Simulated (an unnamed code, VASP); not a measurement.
**Two plane-wave programs on Te2Mo**

POSCAR

```
Te2Mo
1.0
    6.3616090156      0.0000000000      0.0000000000
    0.0000000000      3.4804030600      0.0000000000
   -0.0857412231      0.0000000000     36.1758904685
Te Mo
4 2
Direct
    0.0791521300      0.7500000000      0.4434726800
    0.9208478700      0.2500000000      0.5565273200
    0.5707489000      0.2500000000      0.4592964200
    0.4292511000      0.7500000000      0.5407035800
    0.8186524400      0.7500000000      0.5025346300
    0.1813475600      0.2500000000      0.4974653700
```

The input INCAR.step1:

```
PREC = Accurate
ENCUT = 520
ISMEAR = 0
SIGMA = 0.05
LREAL = F
LASPH = T
NELM = 100
NBANDS = 35
GGA = PE
ALGO = Normal
EDIFF = 1E-4
LWAVE = T
LCHARG = F
```

The input INCAR.step2:

```
PREC = Accurate
ENCUT = 520
EDIFF = 1E-6
ISMEAR = 0
SIGMA = 0.05
LREAL = F
LASPH = T
NELM = 100
ALGO = Normal
ISIF = 2
LWAVE = F
LCHARG = F
METAGGA = R2SCAN
LMIXTAU = T
NBANDS = 35
ISTART = 1
```

KPOINTS

```
Automatic mesh
0
Gamma
  6 10 1
```

Input for the unnamed code:

```yaml
crystal:
  lattice:
    - [6.3616090156, 0.0, 0.0]
    - [0.0, 3.48040306, 0.0]
    - [-0.0857412231, 0.0, 36.1758904685]
  atoms:
    - { symbol: Te, position: [0.07915213, 0.75, 0.44347268] }
    - { symbol: Te, position: [0.92084787, 0.25, 0.55652732] }
    - { symbol: Te, position: [0.5707489, 0.25, 0.45929642] }
    - { symbol: Te, position: [0.4292511, 0.75, 0.54070358] }
    - { symbol: Mo, position: [0.81865244, 0.75, 0.50253463] }
    - { symbol: Mo, position: [0.18134756, 0.25, 0.49746537] }
basis:
  ecutwfc: 500
kpoints:
  mp_grid: { grid: [6, 10, 1] }
hamiltonian:
  xc: r2scan
scf:
  occupations: { method: gaussian, width: 0.05 }
output:
  forces: true
  stress: true
  eigenvalues: true
```

Alike in both runs: task single point; functional r2SCAN; k mesh 6 × 10 × 1; occupations gaussian, width 0.05 eV; no spin polarisation.

```csv
,VASP,unnamed code
version,VASP 6.6.1,unnamed code
potentials or method,"VASP PAW PBE potentials, release 64 (Te, Mo_sv)","scalar-relativistic, plane waves, PAW"
plane-wave cutoff (eV),520,500
valence electrons in the cell,52,92
```

The unnamed code gave:

| Item | Value |
| --- | --- |
| gap on the k mesh at the Fermi level (eV) | none |
| rms of the force components (eV/Å) | 0.032 |

**Question.** Which values does VASP return?

**Answer.** gap on the k mesh at the Fermi level (eV): none; rms of the force components (eV/Å): 0.033.

VASP's potentials were made for PBE, not for r2SCAN. Atom by atom the forces differ by 0.012 eV/Å (rms over components). A gap of «none» marks a metal or a gap that the smearing closes. VASP's potentials hold 52 valence electrons a cell and the unnamed code's 92, so a difference there can come from the potentials and not from the codes.

Neither program's run includes spin-orbit coupling.

Time and hardware:

- unnamed code: 79 s of wall time on 1 thread of an Intel Xeon 6975P-C (Granite Rapids), started by `dft run input.yaml --threads 1 --pin off --max-ram 2560MiB --backend cpu --events-out ev --progress --plain --runs-dir out`.

Each run was timed once on a shared host, so it is rough. A run may also have computed things that aren't shown. The unnamed code was a development build. These times show the scale of the cost.
